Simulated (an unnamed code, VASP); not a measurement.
## Ru in VASP and in the unnamed code

```xyz
2
Lattice="2.7058 0.0000 0.0000 -1.3529 2.3433 0.0000 0.0000 0.0000 4.2819" Properties=species:S:1:pos:R:3 pbc="T T T"
Ru    0.0000    1.5622    1.0705
Ru    1.3529    0.7811    3.2114
```

Alike in both runs: task single point; functional r2SCAN; k mesh 14 × 14 × 8; occupations fermi-dirac, width 0.3 eV; no spin polarisation.

|  | VASP | unnamed code |
| --- | --- | --- |
| version | VASP 6.6.1 | unnamed code |
| potentials or method | VASP PAW PBE potentials, release 64 (Ru_sv), cutoff 620 eV | plane waves, PAW |
| valence electrons in the cell | 32 | 32 |

|  | VASP | unnamed code | unnamed code less VASP |
| --- | --- | --- | --- |
| pressure (GPa) | 0.5 | 0.4 | -0.10 |
| traceless stress, the component that is largest in VASP (GPa) | -0.52 | -0.53 | -0.014 |

VASP's potentials were made for PBE, not for r2SCAN.
